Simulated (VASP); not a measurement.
# ZnS (P6_3mc) in VASP: notebook, part 2 of 2

VASP 6.6.1. The steps go on from the part before.

## 3. Single point, PBE

INCAR reads:

```
SYSTEM = ZnS
ALGO = Normal
EDIFF = 1E-6
ENCUT = 500
GGA = PE
GGA_COMPAT = .False.
ISIF = 2
ISMEAR = -1
LASPH = .True.
LCHARG = .False.
LREAL = .False.
LWAVE = .False.
NBANDS = 26
NELM = 120
PREC = Accurate
SIGMA = 0.01
```

KPOINTS reads:

```
k-points
0
Gamma
  7 7 4
  0 0 0
```

POSCAR reads:

```
ZnS
1.0
    3.8109987800      0.0000000000      0.0000000000
   -1.9054993900      3.3004217600      0.0000000000
    0.0000000000      0.0000000000      6.2340000000
Zn S
2 2
Direct
    0.6666666700      0.3333333300      0.0000000000
    0.3333333300      0.6666666700      0.5000000000
    0.6666666700      0.3333333300      0.3750000000
    0.3333333300      0.6666666700      0.8750000000
```

Potentials or basis: VASP PAW PBE potentials, release 64 (Zn, S).

Command:

```
$ cat potpaw_PBE.64/Zn/POTCAR potpaw_PBE.64/S/POTCAR > POTCAR
$ mpirun -np 1 vasp_std > vasp.out
```

OUTCAR:

```text
SYSTEM = ZnS
   EDIFF = 1E-6
   ENCUT = 500
   GGA = PE
   ISIF = 2
   ISMEAR = -1
   LASPH = .True.
   LREAL = .False.
   NELM = 120
   PREC = Accurate

 ion  position               nearest neighbor table
   1  0.667  0.333  0.000-   4 2.33   4 2.33   4 2.33   3 2.34
   2  0.333  0.667  0.500-   3 2.33   3 2.33   3 2.33   4 2.34
   3  0.667  0.333  0.375-   2 2.33   2 2.33   2 2.33   1 2.34
   4  0.333  0.667  0.875-   1 2.33   1 2.33   1 2.33   2 2.34

  LATTYP: Found a hexagonal cell.
 ALAT       =     3.8109987800
 C/A-ratio  =     1.6357916546

  Lattice vectors:

 A1 = (   3.8109987800,   0.0000000000,   0.0000000000)
 A2 = (  -1.9054993900,   3.3004217600,   0.0000000000)
 A3 = (   0.0000000000,   0.0000000000,   6.2340000000)

Analysis of symmetry for initial positions (statically):
=====================================================================
 Subroutine PRICEL returns:
 Original cell was already a primitive cell.

 Routine SETGRP: Setting up the symmetry group for a
 hexagonal supercell.

 Subroutine GETGRP returns: Found 12 space group operations
 (whereof  6 operations were pure point group operations)
 out of a pool of 24 trial point group operations.

The static configuration has the point symmetry C_3v.
 The point group associated with its full space group is C_6v.

Analysis of symmetry for dynamics (positions and initial velocities):
=====================================================================
 Subroutine PRICEL returns:
 Original cell was already a primitive cell.

 Routine SETGRP: Setting up the symmetry group for a
 hexagonal supercell.

 Subroutine GETGRP returns: Found 12 space group operations
 (whereof  6 operations were pure point group operations)
 out of a pool of 24 trial point group operations.

The dynamic configuration has the point symmetry C_3v.
 The point group associated with its full space group is C_6v.

 Subroutine INISYM returns: Found 12 space group operations
 (whereof  6 operations are pure point group operations),
 and found     1 'primitive' translations

----------------------------------------------------------------------------------------

                                     Primitive cell

  volume of cell :      78.4106

  direct lattice vectors                    reciprocal lattice vectors
     3.810998780  0.000000000  0.000000000     0.262398405  0.151495789  0.000000000
    -1.905499390  3.300421760  0.000000000     0.000000000  0.302991579  0.000000000
     0.000000000  0.000000000  6.234000000     0.000000000  0.000000000  0.160410651

  length of vectors
     3.810998780  3.810998782  6.234000000     0.302991579  0.302991579  0.160410651

  position of ions in fractional coordinates (direct lattice)
     0.666666670  0.333333330  0.000000000
     0.333333330  0.666666670  0.500000000
     0.666666670  0.333333330  0.375000000
     0.333333330  0.666666670  0.875000000

  ion indices of the primitive-cell ions
   primitive index   ion index
                 1           1
                 2           2
                 3           3
                 4           4

----------------------------------------------------------------------------------------

 KPOINTS: k-points

Automatic generation of k-mesh.
 Grid dimensions read from file:
 generate k-points for:    7    7    4

 Generating k-lattice:

  Cartesian coordinates                     Fractional coordinates (reciprocal lattice)
     0.037485486  0.021642256  0.000000000     0.142857143 -0.000000000  0.000000000
     0.000000000  0.043284511  0.000000000     0.000000000  0.142857143  0.000000000
     0.000000000  0.000000000  0.040102663     0.000000000  0.000000000  0.250000000

  Length of vectors
     0.043284511  0.043284511  0.040102663

  Shift w.r.t. Gamma in fractional coordinates (k-lattice)
     0.000000000  0.000000000  0.000000000

 Subroutine IBZKPT returns following result:
 ===========================================

 Found     24 irreducible k-points:

 Following reciprocal coordinates:
            Coordinates               Weight
  0.000000  0.000000  0.000000      1.000000
  0.142857  0.000000  0.000000      6.000000
  0.285714  0.000000  0.000000      6.000000
  0.428571  0.000000  0.000000      6.000000
  0.142857  0.142857  0.000000      6.000000
  0.285714  0.142857  0.000000     12.000000
[... 16 lines left out ...]
  0.428571  0.142857  0.500000      6.000000
  0.285714  0.285714  0.500000      6.000000
   k-points           NKPTS =     24   k-points in BZ     NKDIM =     24   number of bands    NBANDS=     26
   number of dos      NEDOS =    301   number of ions     NIONS =      4
   total plane-waves  NPLWV =  37632
   dimension x,y,z NGX =    28 NGY =   28 NGZ =   48
   dimension x,y,z NGXF=    56 NGYF=   56 NGZF=   96
   ions per type =               2   2
   NGX,Y,Z   is equivalent  to a cutoff of  12.21, 12.21, 12.80 a.u.
   NGXF,Y,Z  is equivalent  to a cutoff of  24.43, 24.43, 25.60 a.u.
 SYSTEM =  ZnS
   PREC   = accura    normal or accurate (medium, high low for compatibility)
   ISTART =      0    job   : 0-new  1-cont  2-samecut
   ICHARG =      2    charge: 1-file 2-atom 10-const
   ISPIN  =      1    spin polarized calculation?
   LNONCOLLINEAR =      F non collinear calculations
   LSORBIT =      F    spin-orbit coupling
   LASPH  =      T    aspherical Exc in radial PAW
   ENCUT  =  500.0 eV  36.75 Ry    6.06 a.u.   6.95  6.95 11.37*2*pi/ulx,y,z
   NELM   =    120;   NELMIN=  2; NELMDL= -5     # of ELM steps
   EDIFF  = 0.1E-05   stopping-criterion for ELM
   LREAL  =      F    real-space projection
   EDIFFG = 0.1E-04   stopping-criterion for IOM
   NSW    =      0    number of steps for IOM
   IBRION =     -1    ionic relax: 0-MD 1-quasi-New 2-CG
   NFREE  =      0    steps in history (QN), initial steepest desc. (CG)
   ISIF   =      2    stress and relaxation
   ISYM   =      2    0-nonsym 1-usesym 2-fastsym
   POTIM  = 0.5000    time-step for ionic-motion
   TEBEG  =    0.0;   TEEND  =   0.0 temperature during run
   PSTRESS=    0.0 pullay stress
   NELECT =      36.0000    total number of electrons
   NUPDOWN=      -1.0000    fix difference up-down
   EMIN   =  10.00;   EMAX   =-10.00  energy-range for DOS
   EFERMI =   0.00;   METHOD = LEGACY
   ISMEAR =    -1;   SIGMA  =   0.01  broadening in eV -4-tet -1-fermi 0-gaus
   EFERMI_NEDOS =   21; number of points for ismear=-14 and -15
   IALGO  =     38    algorithm
   IMIX   =      4    mixing-type and parameters
     AMIX     =   0.40;   BMIX     =  1.00
     AMIX_MAG =   1.60;   BMIX_MAG =  1.00
  volume/ion in A,a.u.               =      19.60       132.29
  Fermi-wavevector in a.u.,A,eV,Ry     =   1.262944  2.386617 21.701656  1.595027
  Thomas-Fermi vector in A             =   2.396326
   LORBIT       =      0    0 simple, 1 ext, 2 COOP (PROOUT), +10 PAW based schemes
   GGA     = PE    functional components
   LHFCALC =     F    Hartree Fock is set to
   AEXX    =    0.0000 exact exchange contribution
   IVDW    =     0    specifies the selected vdW correction
   LEPSILON=     F    determine dielectric tensor
   LRPA    =     F    only Hartree local field effects (RPA)
 non-spin polarized calculation
  energy-cutoff  :      500.00
  volume of cell :       78.41
 maximum number of plane-waves:      2006
 NGX is ok and might be reduce to    28

 number of electron      35.9999977 magnetization

 Free energy of the ion-electron system (eV)
  ---------------------------------------------------
  ext. energy  EPLUGINS =         0.00000000
  ---------------------------------------------------
  free energy    TOTEN  =       -13.67426093 eV

  energy without entropy =      -13.67426093  energy(sigma->0) =      -13.67426093

 E-fermi :   2.3747     XC(G=0):  -9.6533

 val. band max:        2.1802833280   @ k =   0.0000   0.0000   0.0000
 cond. band min:       4.4015145991   @ k =   0.0000   0.0000   0.0000
 fundamental gap:      2.2212312711
 Fermi energy:         2.3747067727

 k-point     1 :       0.0000    0.0000    0.0000
  band No.  band energies     occupation
      1     -11.0257      2.00000
      2     -10.0785      2.00000
      3      -4.1830      2.00000
      4      -4.1720      2.00000
      5      -4.1720      2.00000
      6      -4.0895      2.00000
[... 685 lines left out ...]
     25      11.2272      0.00000
     26      11.2272      0.00000

------------------------ aborting loop because EDIFF is reached ----------------------------------------

  FORCE on cell =-STRESS in cart. coord.  units (eV):
  Direction    XX          YY          ZZ          XY          YZ          ZX
  --------------------------------------------------------------------------------------
  -------------------------------------------------------------------------------------
  Total        1.0926655      1.0926655      1.2236168      0.0000000     -0.0000000      0.0000000
  in kB       22.3266095     22.3266095     25.0023583      0.0000000     -0.0000000      0.0000000
  external PRESSURE =      23.2185258 kB  Pullay stress =       0.0000000 kB

 VOLUME and BASIS-vectors are now :
 -----------------------------------------------------------------------------
  energy-cutoff  :      500.00
  volume of cell :       78.41
      direct lattice vectors                 reciprocal lattice vectors
     3.810998780  0.000000000  0.000000000     0.262398405  0.151495789  0.000000000
    -1.905499390  3.300421760  0.000000000     0.000000000  0.302991579  0.000000000
     0.000000000  0.000000000  6.234000000     0.000000000  0.000000000  0.160410651

 POSITION                                       TOTAL-FORCE (eV/Angst)
 -----------------------------------------------------------------------------------
      1.90550      1.10014      0.00000        -0.000000      0.000000      0.007483
     -0.00000      2.20028      3.11700         0.000000      0.000000      0.007483
      1.90550      1.10014      2.33775        -0.000000      0.000000     -0.007483
     -0.00000      2.20028      5.45475         0.000000     -0.000000     -0.007483
 -----------------------------------------------------------------------------------
    total drift:                                0.000002     -0.000002      0.000020

  FREE ENERGIE OF THE ION-ELECTRON SYSTEM (eV)
  ---------------------------------------------------
  free  energy   TOTEN  =       -13.6742609269 eV

  energy  without entropy=      -13.6742609269  energy(sigma->0) =      -13.67426093
```

It took 33 s on 1 thread of Intel Xeon 8481C, shared host; peak memory 0.2 GiB.

What came out:

| Quantity | Value |
| --- | --- |
| Free energy | -13.6743 eV |
| Pressure | 2.3 GPa |
| Largest force | 0.007 eV/Å |
| Band gap on the k mesh | 2.22 eV |

Forces on the atoms (eV/Å):
```
Zn   0.000  0.000  0.007
Zn   0.000  0.000  0.007
S    0.000  0.000 -0.007
S    0.000  0.000 -0.007
```
